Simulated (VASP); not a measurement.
# Ta2N in VASP: a series of runs, part 2 of 2

VASP 6.6.1. Earlier steps stand in the parts before.

## Step 4: Single point, r2SCAN

This run uses another cell than the first one, of 13.62 Å³/atom.

POSCAR reads:

```
Ta2N
1.0
    3.1128615060      0.0000000000      0.0000000000
   -1.5564307530      2.6958171426      0.0000000000
    0.0000000000      0.0000000000      4.8698410000
Ta N
2 1
Direct
    0.3333333333      0.6666666667      0.2547110000
    0.6666666667      0.3333333333      0.7452890000
    0.0000000000      0.0000000000      0.0000000000
```

INCAR.step1 reads:

```
SYSTEM = Ta2N
  ALGO = Normal
  EDIFF = 1E-5
  ENCUT = 770
  GGA = PE
  GGA_COMPAT = .False.
  ISMEAR = -1
  LASPH = .True.
  LCHARG = .False.
  LREAL = .False.
  LWAVE = .True.
  NBANDS = 22
  NELM = 120
  PREC = Accurate
  SIGMA = 0.05
```

INCAR.step2 reads:

```
SYSTEM = Ta2N
  ALGO = Normal
  EDIFF = 1E-6
  ENCUT = 770
  GGA_COMPAT = .False.
  ISIF = 2
  ISMEAR = -1
  ISTART = 1
  LASPH = .True.
  LCHARG = .False.
  LMIXTAU = .True.
  LREAL = .False.
  LWAVE = .False.
  METAGGA = R2SCAN
  NBANDS = 22
  NELM = 120
  PREC = Accurate
  SIGMA = 0.05
```

KPOINTS reads:

```
k-points
0
Gamma
  10 10 6
  0 0 0
```

Potentials or basis: VASP PAW PBE potentials, release 64 (Ta_sv_GW, N).

Run with:

```console
$ cat potpaw_PBE.64/Ta_sv_GW/POTCAR potpaw_PBE.64/N/POTCAR > POTCAR
$ cp INCAR.step1 INCAR
$ mpirun -np 1 vasp_std > vasp.out
$ cp INCAR.step2 INCAR
$ mpirun -np 1 vasp_std > vasp.out
```

OUTCAR:

```text
SYSTEM = Ta2N
   EDIFF = 1E-6
   ENCUT = 770
   ISIF = 2
   ISMEAR = -1
   ISTART = 1
   LASPH = .True.
   LREAL = .False.
   METAGGA = R2SCAN
   NELM = 120
   PREC = Accurate

 ion  position               nearest neighbor table
   1  0.333  0.667  0.255-   3 2.18   3 2.18   3 2.18   2 2.99   2 2.99   2 2.99   2 3.06   2 3.06
                             2 3.06
   2  0.667  0.333  0.745-   3 2.18   3 2.18   3 2.18   1 2.99   1 2.99   1 2.99   1 3.06   1 3.06
                             1 3.06
   3  0.000  0.000  0.000-   1 2.18   2 2.18   1 2.18   2 2.18   2 2.18   1 2.18

  LATTYP: Found a hexagonal cell.
[... 797 lines left out ...]
  --------------------------------------------------------------------------------------
  -------------------------------------------------------------------------------------
  Total       -1.6322864     -1.6322864     -0.9250689      0.0000000      0.0000000      0.0000000
  in kB      -63.9943939    -63.9943939    -36.2676716      0.0000000      0.0000000      0.0000000
  external PRESSURE =     -54.7521532 kB  Pullay stress =       0.0000000 kB

 VOLUME and BASIS-vectors are now :
 -----------------------------------------------------------------------------
  energy-cutoff  :      770.00
  volume of cell :       40.87
      direct lattice vectors                 reciprocal lattice vectors
     3.112861506  0.000000000  0.000000000     0.321247829  0.185472520  0.000000000
    -1.556430753  2.695817143  0.000000000     0.000000000  0.370945041  0.000000000
     0.000000000  0.000000000  4.869841000     0.000000000  0.000000000  0.205345513

 POSITION                                       TOTAL-FORCE (eV/Angst)
 -----------------------------------------------------------------------------------
     -0.00000      1.79721      1.24040        -0.000000      0.000000      0.144208
      1.55643      0.89861      3.62944         0.000000     -0.000000     -0.144208
      0.00000      0.00000      0.00000        -0.000000      0.000000      0.000000
 -----------------------------------------------------------------------------------
    total drift:                                0.000000     -0.000000     -0.000000

  FREE ENERGIE OF THE ION-ELECTRON SYSTEM (eV)
  ---------------------------------------------------
  free  energy   TOTEN  =      -114.0784295041 eV

  energy  without entropy=     -114.0655780454  energy(sigma->0) =     -114.07200377
```

OSZICAR.step1:

```text
N       E                     dE             d eps       ncg     rms          rms(c)
DAV:   1     0.327328280987E+03    0.32733E+03   -0.23349E+04  3176   0.190E+03
DAV:   2    -0.218777373388E+02   -0.34921E+03   -0.33398E+03  3942   0.473E+02
DAV:   3    -0.436048008355E+02   -0.21727E+02   -0.21371E+02  4254   0.120E+02
DAV:   4    -0.442242606964E+02   -0.61946E+00   -0.61816E+00  4108   0.180E+01
DAV:   5    -0.442338641824E+02   -0.96035E-02   -0.95981E-02  4502   0.216E+00    0.889E+01
DAV:   6    -0.398850261742E+02    0.43488E+01   -0.19730E+01  4372   0.275E+01    0.652E+01
DAV:   7    -0.397579886586E+02    0.12704E+00   -0.59855E+00  3952   0.164E+01    0.553E+00
DAV:   8    -0.394135281794E+02    0.34446E+00   -0.14721E+00  4250   0.780E+00    0.360E+00
DAV:   9    -0.394075790760E+02    0.59491E-02   -0.10837E-01  3546   0.236E+00    0.159E+00
DAV:  10    -0.394076010185E+02   -0.21942E-04   -0.48182E-03  4200   0.538E-01    0.682E-01
DAV:  11    -0.394075683081E+02    0.32710E-04   -0.13046E-03  4096   0.297E-01    0.500E-01
DAV:  12    -0.394075038253E+02    0.64483E-04   -0.63344E-04  4360   0.202E-01    0.122E-01
DAV:  13    -0.394074944348E+02    0.93905E-05   -0.45851E-05  3570   0.512E-02
   1 F= -.39407494E+02 E0= -.39400684E+02  d E =-.136210E-01
```

Wall time 4.2 min (1 thread of Intel Xeon 6975P-C (Granite Rapids), shared host); peak memory 0.27 GiB.

Results:

```
Free energy            : -114.0784 eV
Pressure               : -5.5 GPa
Largest force          : 0.144 eV/Å
Band gap on the k mesh : zero (an odd number of electrons rules out a gap without spin polarisation)
```

Forces in eV/Å, atoms in the order of the input:
```
Ta   0.000  0.000  0.144
Ta   0.000  0.000 -0.144
N    0.000  0.000  0.000
```

Stress tensor (GPa, compression positive):
```
-6.40  0.00  0.00
 0.00 -6.40  0.00
 0.00  0.00 -3.63
```

Caveat: the cell stands under tension; the PAW data sets were made with another functional, which shifts forces and pressure a little; spin-orbit coupling is left out, which moves the levels of the heavy elements.

## Step 5: Single point, r2SCAN

This run uses another cell than the first one, of 13.08 Å³/atom.

POSCAR reads:

```
Ta2N
1.0
    3.0707906527      0.0000000000      0.0000000000
   -1.5353953264      2.6593827149      0.0000000000
    0.0000000000      0.0000000000      4.8040242697
Ta N
2 1
Direct
    0.3333333333      0.6666666667      0.2547110000
    0.6666666667      0.3333333333      0.7452890000
    0.0000000000      0.0000000000      0.0000000000
```

INCAR.step1 reads:

```
SYSTEM = Ta2N
PREC = Accurate
ENCUT = 770
ISMEAR = -1
SIGMA = 0.05
LREAL = .FALSE.
LASPH = .TRUE.
NELM = 120
NBANDS = 22
GGA = PE
ALGO = Normal
EDIFF = 1E-5
LWAVE = .TRUE.
LCHARG = .FALSE.
GGA_COMPAT = .FALSE.
```

INCAR.step2 reads:

```
SYSTEM = Ta2N
PREC = Accurate
ENCUT = 770
EDIFF = 1E-6
ISMEAR = -1
SIGMA = 0.05
LREAL = .FALSE.
LASPH = .TRUE.
NELM = 120
ALGO = Normal
ISIF = 2
LWAVE = .FALSE.
LCHARG = .FALSE.
METAGGA = R2SCAN
LMIXTAU = .TRUE.
NBANDS = 22
ISTART = 1
GGA_COMPAT = .FALSE.
```

KPOINTS reads:

```
Automatic mesh
0
G
  10 10 6
  0 0 0
```

Run with:

```console
$ cat potpaw_PBE.64/Ta_sv_GW/POTCAR potpaw_PBE.64/N/POTCAR > POTCAR
$ cp INCAR.step1 INCAR
$ mpirun -np 1 vasp_std > vasp.out
$ cp INCAR.step2 INCAR
$ mpirun -np 1 vasp_std > vasp.out
```

Wall time 4.6 min (1 thread of Intel Xeon Platinum 8488C (Sapphire Rapids), shared host); peak memory 0.27 GiB.

Results (log left out):

| Property | Result |
| --- | --- |
| Free energy | -114.0723 eV |
| Pressure | 6.9 GPa |
| Largest force | 0.399 eV/Å |
| Band gap on the k mesh | zero (an odd number of electrons rules out a gap without spin polarisation) |

Forces on the atoms (eV/Å):
```
Ta   0.000  0.000  0.399
Ta   0.000  0.000 -0.399
N    0.000  0.000  0.000
```

Stress tensor (GPa, compression positive):
```
5.88 0.00 0.00
0.00 5.88 0.00
0.00 0.00 9.02
```

Levels at points of the mesh, in eV from the Fermi level:
| k point | band 12 | band 13 | band 14 | band 15 | band 16 | band 17 | band 18 | band 19 |
| --- | --- | --- | --- | --- | --- | --- | --- | --- |
| (0.00, 0.00, 0.00) | -6.63 | -5.38 | -0.68 | -0.22 | -0.22 | 0.19 | 0.35 | 0.35 |
| (0.50, 0.00, 0.00) | -6.95 | -4.95 | -2.98 | -1.59 | 1.92 | 2.06 | 4.08 | 4.34 |
| (0.00, 0.00, 0.50) | -6.82 | -3.12 | -2.99 | -1.17 | -1.17 | 1.89 | 2.30 | 2.52 |
| (0.50, 0.00, 0.50) | -6.66 | -3.54 | -2.48 | -2.32 | -0.39 | 0.77 | 3.62 | 3.83 |

Caveat: the cell stands under pressure; the PAW data sets were made with another functional, which shifts forces and pressure a little; spin-orbit coupling is left out, which moves the levels of the heavy elements.

## Step 6: Summary

| level | U | cell | k mesh | cutoff (eV) | smearing | gap on the mesh (eV) | pressure (GPa) | largest force (eV/Å) |
| --- | --- | --- | --- | --- | --- | --- | --- | --- |
| r2SCAN+D3(BJ) | - | a = 3.060, b = 3.060, c = 4.889 Å, angles 90.0, 90.0, 120.0°, 3 atoms, atomic positions A | 10 × 10 × 6 | 770 | fermi-dirac 0.05 eV | none | -0.2 | 0.05 |
| PBE+D3(BJ)+U | Ta d U = 2.0 eV | a = 3.113, b = 3.113, c = 4.870 Å, angles 90.0, 90.0, 120.0°, 3 atoms, atomic positions B | 8 × 8 × 4 | 700 | tetrahedron | none | -3.1 | 0.75 |
| r2SCAN | - | a = 3.113, b = 3.113, c = 4.870 Å, angles 90.0, 90.0, 120.0°, 3 atoms, atomic positions C | 10 × 10 × 6 | 770 | fermi-dirac 0.05 eV | none | -5.5 | 0.14 |
| r2SCAN | - | a = 3.071, b = 3.071, c = 4.804 Å, angles 90.0, 90.0, 120.0°, 3 atoms, atomic positions C | 10 × 10 × 6 | 770 | fermi-dirac 0.05 eV | none | 6.9 | 0.40 |

Alike in all rows: task single point; potentials or basis VASP PAW PBE potentials, release 64 (Ta_sv_GW, N); no spin polarisation.

Caveats: spin-orbit coupling is left out, which moves the levels of the heavy elements; the PAW data sets were made with another functional, which shifts forces and pressure a little (at least some runs); the cell stands under tension (at least some runs); U without spin polarisation on a metal has little footing (at least some runs); tetrahedron occupations give inexact forces and stress in metals (at least some runs); the cell stands under pressure (at least some runs).

Total energies depend on the potentials used, so only differences within one code and one set of settings carry meaning.
